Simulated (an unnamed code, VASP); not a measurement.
## AlNi: VASP beside the unnamed code

```
CELL_PARAMETERS angstrom
2.86182 0.00000 0.00000
0.00000 2.86182 0.00000
0.00000 0.00000 2.86182
ATOMIC_POSITIONS crystal
Al 0.96680 0.00000 0.00000
Ni 0.51526 0.50000 0.50000
```

Change from the starting cell: mode 4 frozen in at -0.095 Å and mode 5 at +0.000 Å (largest displacements).

Alike in both runs: task single point; functional PBEsol; k mesh 16 × 16 × 16; occupations gaussian, width 0.15 eV; no spin polarisation.

|  | VASP | unnamed code |
| --- | --- | --- |
| version | VASP 6.6.1 | unnamed code |
| potentials or method | VASP PAW PBE potentials, release 64 (Al, Ni) | scalar-relativistic, plane waves, PAW |
| plane-wave cutoff (eV) | 520 | 520 |
| valence electrons in the cell | 13 | 21 |

|  | VASP | unnamed code | unnamed code less VASP |
| --- | --- | --- | --- |
| gap on the k mesh at the Fermi level (eV) | none | none | - |
| pressure (GPa) | 1.7 | 1.3 | -0.35 |
| traceless stress, the component that is largest in VASP (GPa) | -0.70 | -0.69 | +0.011 |
| rms of the force components (eV/Å) | 0.501 | 0.497 | -0.0038 |

VASP's potentials were made for PBE, not for PBEsol, and the unnamed code warns of the same on its side. Atom by atom the forces differ by 0.004 eV/Å (rms over components). A gap of «none» marks a metal or a gap that the smearing closes. VASP's potentials hold 13 valence electrons a cell and the unnamed code's 21, so a difference there can come from the potentials and not from the codes.

Run times:

- unnamed code: 17 s of wall time on 2 threads of an Arm Neoverse N1, started by `dft run input.yaml --threads 2 --pin off --max-ram 4096MiB --backend cpu --events-out ev --progress --plain --runs-dir out`.

Each time is that of a single run on a shared host, so it is rough. A run may also have computed things that aren't shown. The unnamed code was a development build.
